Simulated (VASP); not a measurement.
# Ti in VASP: single point with PBE

Aim: the single point of Ti with PBE.

Everything below comes from runs of VASP 6.6.1. Logs are shortened: lines on timing, memory, paths and dates and some standing lists are left out, and cuts for length are marked.

## Step 1: The cell of the first run

The cell holds a slab with vacuum, 4 atoms: a = 2.936 Å, b = 2.936 Å, c = 28.019 Å, α = 90.00°, β = 90.00°, γ = 120.00°.

## Step 2: Single point, PBE

INCAR reads:

```
SYSTEM = Ti
ALGO = Normal ; DIPOL = 0.5 0.5 0.335
EDIFF = 1E-6 ; ENCUT = 400
GGA = PE ; GGA_COMPAT = .FALSE.
IDIPOL = 3 ; ISIF = 2
ISMEAR = 1 ; LASPH = .TRUE.
LCHARG = .FALSE. ; LDIPOL = .TRUE.
LREAL = .FALSE. ; LWAVE = .FALSE.
NBANDS = 32 ; NELM = 120
NELMDL = -8 ; PREC = Accurate
SIGMA = 0.1
```

KPOINTS reads:

```
k-points
0
G
  21 21 1
  0 0 0
```

POSCAR reads:

```
Ti
1.0
    2.9361876912      0.0000000000      0.0000000000
   -1.4680938456      2.5428131308      0.0000000000
    0.0000000000      0.0000000000     28.0189837908
Ti
4
Direct
    0.3333333333      0.6666666667      0.2141405286
    0.6666666667      0.3333333333      0.2913045297
    0.3333333333      0.6666666667      0.3774041805
    0.6666666667      0.3333333333      0.4583652118
```

Potentials or basis: VASP PAW PBE potentials, release 64 (Ti_sv).

Run with:

```console
cat potpaw_PBE.64/Ti_sv/POTCAR > POTCAR
mpirun -np 1 vasp_std > vasp.out
```

OUTCAR:

```text
SYSTEM = Ti
   EDIFF = 1E-6
   ENCUT = 400
   GGA = PE
   ISIF = 2
   ISMEAR = 1
   LASPH = .TRUE.
   LREAL = .FALSE.
   NELM = 120
   NELMDL = -8
   PREC = Accurate

 ion  position               nearest neighbor table
   1  0.333  0.667  0.214-   2 2.75   2 2.75   2 2.75
   2  0.667  0.333  0.291-   1 2.75   1 2.75   1 2.75
   3  0.333  0.667  0.377-   4 2.83   4 2.83   4 2.83
   4  0.667  0.333  0.458-   3 2.83   3 2.83   3 2.83

  LATTYP: Found a hexagonal cell.
 ALAT       =     2.9361876912
 C/A-ratio  =     9.5426405726

  Lattice vectors:

 A1 = (   2.9361876912,   0.0000000000,   0.0000000000)
 A2 = (  -1.4680938456,   2.5428131308,   0.0000000000)
 A3 = (   0.0000000000,   0.0000000000,  28.0189837908)

Analysis of symmetry for initial positions (statically):
=====================================================================
 Subroutine PRICEL returns:
 Original cell was already a primitive cell.

 Routine SETGRP: Setting up the symmetry group for a
 hexagonal supercell.

 Subroutine GETGRP returns: Found  6 space group operations
 (whereof  6 operations were pure point group operations)
 out of a pool of 24 trial point group operations.

The static configuration has the point symmetry C_3v.

Analysis of symmetry for dynamics (positions and initial velocities):
=====================================================================
 Subroutine PRICEL returns:
 Original cell was already a primitive cell.

 Routine SETGRP: Setting up the symmetry group for a
 hexagonal supercell.

 Subroutine GETGRP returns: Found  6 space group operations
 (whereof  6 operations were pure point group operations)
 out of a pool of 24 trial point group operations.

The dynamic configuration has the point symmetry C_3v.

 Subroutine INISYM returns: Found  6 space group operations
 (whereof  6 operations are pure point group operations),
 and found     1 'primitive' translations

----------------------------------------------------------------------------------------

                                     Primitive cell

  volume of cell :     209.1947

  direct lattice vectors                    reciprocal lattice vectors
     2.936187691  0.000000000  0.000000000     0.340577683  0.196632617  0.000000000
    -1.468093846  2.542813131  0.000000000     0.000000000  0.393265234  0.000000000
     0.000000000  0.000000000 28.018983791     0.000000000  0.000000000  0.035690088

  length of vectors
     2.936187691  2.936187691 28.018983791     0.393265234  0.393265234  0.035690088

[... 92 lines left out ...]
   POTIM  = 0.5000    time-step for ionic-motion
   TEBEG  =    0.0;   TEEND  =   0.0 temperature during run
   PSTRESS=    0.0 pullay stress
   NELECT =      48.0000    total number of electrons
   NUPDOWN=      -1.0000    fix difference up-down
   EMIN   =  10.00;   EMAX   =-10.00  energy-range for DOS
   EFERMI =   0.00;   METHOD = LEGACY
   ISMEAR =     1;   SIGMA  =   0.10  broadening in eV -4-tet -1-fermi 0-gaus
   EFERMI_NEDOS =   21; number of points for ismear=-14 and -15
   IALGO  =     38    algorithm
   IMIX   =      4    mixing-type and parameters
     AMIX     =   0.40;   BMIX     =  1.00
     AMIX_MAG =   1.60;   BMIX_MAG =  1.00
  volume/ion in A,a.u.               =      52.30       352.93
  Fermi-wavevector in a.u.,A,eV,Ry     =   1.002240  1.893959 13.666846  1.004485
  Thomas-Fermi vector in A             =   2.134714
   LORBIT       =      0    0 simple, 1 ext, 2 COOP (PROOUT), +10 PAW based schemes
   GGA     = PE    functional components
   LHFCALC =     F    Hartree Fock is set to
   AEXX    =    0.0000 exact exchange contribution
   IVDW    =     0    specifies the selected vdW correction
   LEPSILON=     F    determine dielectric tensor
   LRPA    =     F    only Hartree local field effects (RPA)
 non-spin polarized calculation
 Methfessel and Paxton  Order N= 1 SIGMA  =   0.10
  energy-cutoff  :      400.00
  volume of cell :      209.19
 maximum number of plane-waves:      3835
 NGX is ok and might be reduce to    20

 dipolmoment           0.000000      0.000000     -0.010299 electrons x Angstroem

 number of electron      48.0000007 magnetization

 dipolmoment           0.000000      0.000000      0.002992 electrons x Angstroem

 Free energy of the ion-electron system (eV)
  ---------------------------------------------------
  ext. energy  EPLUGINS =         0.00000000
  ---------------------------------------------------
  free energy    TOTEN  =       -29.45581319 eV

  energy without entropy =      -29.45488402  energy(sigma->0) =      -29.45550347

 E-fermi :  -0.1015     XC(G=0):  -4.5745

 val. band max:       -0.1030040886   @ k =   0.3333   0.1905   0.0000
 cond. band min:      -0.0895459898   @ k =   0.3810   0.1429   0.0000
 fundamental gap:      0.0134580988
 Fermi energy:        -0.1015244289

 k-point     1 :       0.0000    0.0000    0.0000
  band No.  band energies     occupation
      1     -57.0562      2.00000
      2     -57.0018      2.00000
      3     -56.8508      2.00000
      4     -56.7685      2.00000
      5     -33.5413      2.00000
      6     -33.4656      2.00000
[... 829 lines left out ...]
     31       1.3976     -0.00000
     32       1.5516     -0.00000

 [... further k-points ...]

------------------------ aborting loop because EDIFF is reached ----------------------------------------

 vacuum level on the upper side and lower side of the slab       (xc-potential included)        -0.047        -0.148

  FORCE on cell =-STRESS in cart. coord.  units (eV):
  Direction    XX          YY          ZZ          XY          YZ          ZX
  --------------------------------------------------------------------------------------
  -------------------------------------------------------------------------------------
  Total       -1.2054045     -1.2054045     -1.4612621      0.0000000      0.0000000     -0.0000000
  in kB       -9.2319356     -9.2319356    -11.1914940      0.0000000      0.0000000     -0.0000000
  external PRESSURE =      -9.8851217 kB  Pullay stress =       0.0000000 kB

 VOLUME and BASIS-vectors are now :
 -----------------------------------------------------------------------------
  energy-cutoff  :      400.00
  volume of cell :      209.19
      direct lattice vectors                 reciprocal lattice vectors
     2.936187691  0.000000000  0.000000000     0.340577683  0.196632617  0.000000000
    -1.468093846  2.542813131  0.000000000     0.000000000  0.393265234  0.000000000
     0.000000000  0.000000000 28.018983791     0.000000000  0.000000000  0.035690088

 POSITION                                       TOTAL-FORCE (eV/Angst)
 -----------------------------------------------------------------------------------
     -0.00000      1.69521      6.00000         0.000000      0.000000      0.017261
      1.46809      0.84760      8.16206         0.000000     -0.000000     -0.043131
     -0.00000      1.69521     10.57448         0.000000      0.000000      0.505287
      1.46809      0.84760     12.84293        -0.000000      0.000000     -0.479417
 -----------------------------------------------------------------------------------
    total drift:                                0.000000      0.000000      0.000203

  FREE ENERGIE OF THE ION-ELECTRON SYSTEM (eV)
  ---------------------------------------------------
  free  energy   TOTEN  =       -29.4558131882 eV

  energy  without entropy=      -29.4548840242  energy(sigma->0) =      -29.45550347

 vacuum level on the upper side and lower side of the slab         4.261         4.178
```

Run time: 7.9 min. Hardware: 1 thread of Intel Xeon (Emerald Rapids), shared host; peak memory 0.35 GiB.

What came out:

```yaml
Free_energy: -29.4558 eV
Largest_force: 0.505 eV/Å
Band_gap_on_the_k_mesh: zero (bands 24 and 25 overlap by 1.07 eV)
```

Forces in eV/Å, atoms in the order of the input:
```
Ti   0.000  0.000  0.017
Ti   0.000  0.000 -0.043
Ti   0.000  0.000  0.505
Ti   0.000  0.000 -0.479
```
